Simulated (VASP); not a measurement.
# Al (Fm-3m) in VASP: single point with PBE

Aim: the single point of Al with PBE.

Everything below comes from runs of VASP 6.6.1. Logs are shortened: lines on timing, memory, paths and dates and some standing lists are left out, and cuts for length are marked.

## Step 1: The cell of the first run

The structure is cubic, space group Fm-3m (No. 225). Conventional cell: a = 4.050 Å, b = 4.050 Å, c = 4.050 Å, α = 90.00°, β = 90.00°, γ = 90.00°. Al (site symmetry m-3m) has 12 Al at 2.86 Å within 3.8 Å.

## Step 2: Single point, PBE

Input file INCAR:

```
  ALGO = Normal
  EDIFF = 1E-6
  ENCUT = 500
  GGA = PE
  GGA_COMPAT = False
  ISIF = 2
  ISMEAR = -1
  LASPH = True
  LCHARG = False
  LREAL = False
  LWAVE = False
  NBANDS = 8
  NELM = 120
  PREC = Accurate
  SIGMA = 0.1
```

Input file KPOINTS:

```
k-points
0
Gamma
  10 10 10
```

Input file POSCAR:

```
Al
1.0
    0.0000000000      2.0248050000      2.0248050000
    2.0248050000      0.0000000000      2.0248050000
    2.0248050000      2.0248050000      0.0000000000
Al
1
Direct
    0.0000000000      0.0000000000      0.0000000000
```

Potentials or basis: VASP PAW PBE potentials, release 64 (Al).

Command:

```bash
> cat potpaw_PBE.64/Al/POTCAR > POTCAR
> mpirun -np 1 vasp_std > vasp.out
```

OUTCAR:

```text
EDIFF = 1E-6
   ENCUT = 500
   GGA = PE
   ISIF = 2
   ISMEAR = -1
   LASPH = True
   LREAL = False
   NELM = 120
   PREC = Accurate

 ion  position               nearest neighbor table
   1  0.000  0.000  0.000-

  LATTYP: Found a face centered cubic cell.
 ALAT       =     4.0496100000

  Lattice vectors:

 A1 = (   0.0000000000,   2.0248050000,   2.0248050000)
 A2 = (   2.0248050000,   0.0000000000,   2.0248050000)
 A3 = (   2.0248050000,   2.0248050000,   0.0000000000)

Analysis of symmetry for initial positions (statically):
=====================================================================
 Subroutine PRICEL returns:
 Original cell was already a primitive cell.

 Routine SETGRP: Setting up the symmetry group for a
 face centered cubic supercell.

 Subroutine GETGRP returns: Found 48 space group operations
 (whereof 48 operations were pure point group operations)
 out of a pool of 48 trial point group operations.

The static configuration has the point symmetry O_h .

Analysis of symmetry for dynamics (positions and initial velocities):
=====================================================================
 Subroutine PRICEL returns:
 Original cell was already a primitive cell.

 Routine SETGRP: Setting up the symmetry group for a
 face centered cubic supercell.

 Subroutine GETGRP returns: Found 48 space group operations
 (whereof 48 operations were pure point group operations)
 out of a pool of 48 trial point group operations.

The dynamic configuration has the point symmetry O_h .

 Subroutine INISYM returns: Found 48 space group operations
 (whereof 48 operations are pure point group operations),
 and found     1 'primitive' translations

----------------------------------------------------------------------------------------

                                     Primitive cell

  volume of cell :      16.6027

  direct lattice vectors                    reciprocal lattice vectors
     0.000000000  2.024805000  2.024805000    -0.246937359  0.246937359  0.246937359
     2.024805000  0.000000000  2.024805000     0.246937359 -0.246937359  0.246937359
     2.024805000  2.024805000  0.000000000     0.246937359  0.246937359 -0.246937359

  length of vectors
     2.863506692  2.863506692  2.863506692     0.427708053  0.427708053  0.427708053

  position of ions in fractional coordinates (direct lattice)
     0.000000000  0.000000000  0.000000000

  ion indices of the primitive-cell ions
   primitive index   ion index
                 1           1
[... 69 lines left out ...]
   LASPH  =      T    aspherical Exc in radial PAW
   ENCUT  =  500.0 eV  36.75 Ry    6.06 a.u.   5.22  5.22  5.22*2*pi/ulx,y,z
   NELM   =    120;   NELMIN=  2; NELMDL= -5     # of ELM steps
   EDIFF  = 0.1E-05   stopping-criterion for ELM
   LREAL  =      F    real-space projection
   EDIFFG = 0.1E-04   stopping-criterion for IOM
   NSW    =      0    number of steps for IOM
   IBRION =     -1    ionic relax: 0-MD 1-quasi-New 2-CG
   NFREE  =      0    steps in history (QN), initial steepest desc. (CG)
   ISIF   =      2    stress and relaxation
   ISYM   =      2    0-nonsym 1-usesym 2-fastsym
   POTIM  = 0.5000    time-step for ionic-motion
   TEBEG  =    0.0;   TEEND  =   0.0 temperature during run
   PSTRESS=    0.0 pullay stress
   NELECT =       3.0000    total number of electrons
   NUPDOWN=      -1.0000    fix difference up-down
   EMIN   =  10.00;   EMAX   =-10.00  energy-range for DOS
   EFERMI =   0.00;   METHOD = LEGACY
   ISMEAR =    -1;   SIGMA  =   0.10  broadening in eV -4-tet -1-fermi 0-gaus
   EFERMI_NEDOS =   21; number of points for ismear=-14 and -15
   IALGO  =     38    algorithm
   IMIX   =      4    mixing-type and parameters
     AMIX     =   0.40;   BMIX     =  1.00
     AMIX_MAG =   1.60;   BMIX_MAG =  1.00
  volume/ion in A,a.u.               =      16.60       112.04
  Fermi-wavevector in a.u.,A,eV,Ry     =   0.925526  1.748991 11.654733  0.856599
  Thomas-Fermi vector in A             =   2.051390
   LORBIT       =      0    0 simple, 1 ext, 2 COOP (PROOUT), +10 PAW based schemes
   GGA     = PE    functional components
   LHFCALC =     F    Hartree Fock is set to
   AEXX    =    0.0000 exact exchange contribution
   IVDW    =     0    specifies the selected vdW correction
   LEPSILON=     F    determine dielectric tensor
   LRPA    =     F    only Hartree local field effects (RPA)
 non-spin polarized calculation
  energy-cutoff  :      500.00
  volume of cell :       16.60
 maximum number of plane-waves:       444
 NGX is ok and might be reduce to    24

 number of electron       3.0000000 magnetization

 Free energy of the ion-electron system (eV)
  ---------------------------------------------------
  ext. energy  EPLUGINS =         0.00000000
  ---------------------------------------------------
  free energy    TOTEN  =        -3.73785222 eV

  energy without entropy =       -3.71737422  energy(sigma->0) =       -3.72761322

 E-fermi :   8.0513     XC(G=0): -10.1749

 val. band max:        8.0135577153   @ k =  -0.4000   0.4000   0.0000
 cond. band min:       8.0633118107   @ k =  -0.4000   0.4000   0.1000
 fundamental gap:      0.0497540954
 Fermi energy:         8.0512863281

 k-point     1 :       0.0000    0.0000    0.0000
  band No.  band energies     occupation
      1      -3.1569      2.00000
      2      20.5194      0.00000
      3      20.5194      0.00000
      4      20.5194      0.00000
      5      21.9639      0.00000
      6      21.9639      0.00000
      7      21.9639      0.00000
      8      24.3547      0.00000
[... 243 lines left out ...]
 k-point    24 :       0.4000    0.3000    0.0000
  band No.  band energies     occupation
      1       1.3711      2.00000
      2      11.3711      0.00000
      3      11.8003      0.00000
      4      14.3458      0.00000
      5      15.6526      0.00000
      6      19.2012      0.00000
      7      29.4660      0.00000
      8      31.6895      0.00000

 [... further k-points ...]
[... 5 lines left out ...]
  --------------------------------------------------------------------------------------
  -------------------------------------------------------------------------------------
  Total       -0.0493870     -0.0493870     -0.0493870      0.0000000     -0.0000000      0.0000000
  in kB       -4.7658891     -4.7658891     -4.7658891      0.0000000     -0.0000000      0.0000000
  external PRESSURE =      -4.7658891 kB  Pullay stress =       0.0000000 kB

 VOLUME and BASIS-vectors are now :
 -----------------------------------------------------------------------------
  energy-cutoff  :      500.00
  volume of cell :       16.60
      direct lattice vectors                 reciprocal lattice vectors
     0.000000000  2.024805000  2.024805000    -0.246937359  0.246937359  0.246937359
     2.024805000  0.000000000  2.024805000     0.246937359 -0.246937359  0.246937359
     2.024805000  2.024805000  0.000000000     0.246937359  0.246937359 -0.246937359

 POSITION                                       TOTAL-FORCE (eV/Angst)
 -----------------------------------------------------------------------------------
      0.00000      0.00000      0.00000         0.000000      0.000000      0.000000
 -----------------------------------------------------------------------------------
    total drift:                                0.000000      0.000000     -0.000000

  FREE ENERGIE OF THE ION-ELECTRON SYSTEM (eV)
  ---------------------------------------------------
  free  energy   TOTEN  =        -3.7378522206 eV

  energy  without entropy=       -3.7173742198  energy(sigma->0) =       -3.72761322
```

OSZICAR:

```text
N       E                     dE             d eps       ncg     rms          rms(c)
DAV:   1    -0.230290515886E+01   -0.23029E+01   -0.86845E+02   752   0.204E+02
DAV:   2    -0.375361472679E+01   -0.14507E+01   -0.13682E+01  1024   0.187E+01
DAV:   3    -0.376067220369E+01   -0.70575E-02   -0.70543E-02   992   0.151E+00
DAV:   4    -0.376068474574E+01   -0.12542E-04   -0.12541E-04  1152   0.547E-02
DAV:   5    -0.376068476147E+01   -0.15726E-07   -0.16554E-07  1024   0.138E-03    0.129E+00
DAV:   6    -0.374744461310E+01    0.13240E-01   -0.17638E-03  1008   0.198E-01    0.749E-01
DAV:   7    -0.373786037678E+01    0.95842E-02   -0.52304E-03   960   0.320E-01    0.145E-01
DAV:   8    -0.373785412712E+01    0.62497E-05   -0.13563E-05  1080   0.261E-02    0.748E-03
DAV:   9    -0.373785260492E+01    0.15222E-05   -0.87136E-07  1032   0.406E-03    0.675E-04
DAV:  10    -0.373785222061E+01    0.38431E-06   -0.37750E-09   728   0.427E-04
   1 F= -.37378522E+01 E0= -.37276132E+01  d E =-.204780E-01
```

Run time: 8.9 s. Hardware: 1 thread of AMD EPYC 7R43 (Zen 3), shared host; peak memory 0.09 GiB.

Results:

| Property | Result |
| --- | --- |
| Free energy | -3.7379 eV |
| Pressure | -0.5 GPa |
| Band gap on the k mesh | zero (an odd number of electrons rules out a gap without spin polarisation) |

The gap in the log of VASP goes by the Fermi energy; the results here count the filled bands.